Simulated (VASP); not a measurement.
Input of a VASP 6.6.1 run:

File POSCAR:

```
ZnSe
1.0
    0.0000000000      2.7869398680      2.7869398680
    2.7869398680      0.0000000000      2.7869398680
    2.7869398680      2.7869398680      0.0000000000
Zn Se
1 1
Direct
    0.0000000000      0.0000000000      0.0000000000
    0.2500000000      0.2500000000      0.2500000000
```

Contents of INCAR.step1:

```
SYSTEM = ZnSe
PREC = Accurate
ENCUT = 400
EDIFF = 1E-5
ISMEAR = 0
SIGMA = 0.01
LREAL = .FALSE.
LASPH = .TRUE.
NELM = 120
ALGO = Normal
ISIF = 2
LWAVE = .TRUE.
LCHARG = .FALSE.
GGA = PE
NBANDS = 16
GGA_COMPAT = .FALSE.
```

File INCAR.step2:

```
SYSTEM = ZnSe
PREC = Accurate
ENCUT = 400
EDIFF = 1E-6
ISMEAR = 0
SIGMA = 0.01
LREAL = .FALSE.
LASPH = .TRUE.
NELM = 120
ALGO = Normal
ISIF = 2
LWAVE = .FALSE.
LCHARG = .FALSE.
GGA = PE
LHFCALC = .TRUE.
AEXX = 0.25
PRECFOCK = Normal
ISTART = 1
NBANDS = 16
GGA_COMPAT = .FALSE.
```

KPOINTS

```
regular mesh
0
G
  2 2 2
  0 0 0
```

Potentials or basis: VASP PAW PBE potentials, release 64 (Zn, Se).

The run is started by

```console
$ cat potpaw_PBE.64/Zn/POTCAR potpaw_PBE.64/Se/POTCAR > POTCAR
$ cp INCAR.step1 INCAR
$ mpirun -np 1 vasp_std > vasp.out
$ cp INCAR.step2 INCAR
$ mpirun -np 1 vasp_std > vasp.out
```

(1) Predict the pressure.

(2) What does it give for the band gap on the k mesh?

Results:

(1) 10.5 GPa.

(2) 3.69 eV.

Caveat: the k points lie up to 0.98 Å⁻¹ apart; the PAW data sets were made with another functional, which shifts forces and pressure a little.

The PBE0 single point behind this (2 atoms in its input) took 16 s (wall time) on one MPI rank of Intel Xeon 8481C. The host was shared with other jobs.
